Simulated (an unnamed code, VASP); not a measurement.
**GaN: VASP beside the unnamed code**

File POSCAR:

```
GaN
1.0
    0.0000000000      2.2535006075      2.2535006075
    2.2535006075      0.0000000000      2.2535006075
    2.2535006075      2.2535006075      0.0000000000
Ga N
1 1
Direct
    0.0000000000      0.0000000000      0.0000000000
    0.2500000000      0.2500000000      0.2500000000
```

INCAR.step1

```
SYSTEM = GaN
  PREC = Accurate
  ENCUT = 520
  EDIFF = 1E-5
  ISMEAR = -1
  SIGMA = 0.05
  LREAL = .False.
  LASPH = .True.
  NELM = 100
  ALGO = Normal
  ISIF = 2
  LWAVE = .True.
  NBANDS = 16
  GGA = PE
```

Contents of INCAR.step2:

```
SYSTEM = GaN
  PREC = Accurate
  ENCUT = 520
  EDIFF = 1E-7
  ISMEAR = -1
  SIGMA = 0.05
  LREAL = .False.
  LASPH = .True.
  NELM = 100
  ALGO = Normal
  ISIF = 2
  LWAVE = .False.
  LCHARG = .True.
  GGA = PS
  LHFCALC = .True.
  AEXX = 0.25
  PRECFOCK = Normal
  LELF = .True.
  LVHAR = .True.
  NBANDS = 16
  ISTART = 1
```

File KPOINTS:

```
regular mesh
0
Gamma
  5 5 5
  0 0 0
```

File input.yaml:

```yaml
crystal:
  lattice:
    - [0.0, 2.2535006075, 2.2535006075]
    - [2.2535006075, 0.0, 2.2535006075]
    - [2.2535006075, 2.2535006075, 0.0]
  atoms:
    - { symbol: Ga, position: [0.0, 0.0, 0.0] }
    - { symbol: "N", position: [0.25, 0.25, 0.25] }
hamiltonian:
  xc: { exchange: pbesol, correlation: pbesol, exx: { coeff: 0.25 } }
  pseudopotentials: { kind: paw }
kpoints:
  mp_grid: { grid: [5, 5, 5] }
  band_path:
    path:
      - [[0.0, 0.0, 0.0], [0.5, 0.0, 0.5], [0.5, 0.25, 0.75], [0.375, 0.375, 0.75], [0.0, 0.0, 0.0], [0.5, 0.5, 0.5], [0.625, 0.25, 0.625], [0.5, 0.25, 0.75], [0.5, 0.5, 0.5], [0.375, 0.375, 0.75]]
      - [[0.625, 0.25, 0.625], [0.5, 0.0, 0.5]]
    npoints: 4
scf:
  occupations: { method: fermi_dirac, width: 0.05 }
  n_extra_bands: 6
output:
  forces: true
  stress: true
  eigenvalues: true
  fatbands: false
```

Alike in both runs: functional PBEsol-based global hybrid with a share of 0.25 of exact exchange; k mesh 5 × 5 × 5; occupations fermi-dirac, width 0.05 eV; no spin polarisation.

```csv
,VASP,unnamed code
version,VASP 6.6.1,unnamed code
potentials or method,"VASP PAW PBE potentials, release 64 (Ga_d, N)",unnamed-code PAW
plane-wave cutoff (eV),520,420
valence electrons in the cell,18,18
task,single point,band structure
```

The unnamed code gave:

```
gap on the k mesh at the Fermi level (eV) : 3.63
least direct gap on the mesh (eV)         : 3.63
pressure (GPa)                            : -5.8
```

Q: Which values does VASP return?

A: gap on the k mesh at the Fermi level (eV): 3.69; least direct gap on the mesh (eV): 3.69; pressure (GPa): -5.9.

VASP's potentials were made for PBE, not for PBEsol-based global hybrid. The functional is the same, so the differences come from potentials, cutoffs and numerics.

The k mesh is coarse, so the values compare programs but aren't converged.

Cost of the runs:

- unnamed code: 284 s of wall time on 2 threads of an Intel Xeon at 2.5 GHz (Skylake/Cascade Lake), started by `dft run input.yaml --threads 2 --pin off --max-ram 5632MiB --backend cpu --events-out ev --progress --plain --runs-dir out`.

Each run was timed once on a host shared with other jobs, which can slow it. A run may also have computed things that aren't shown. The unnamed code was a development build. These times show the scale of the cost.
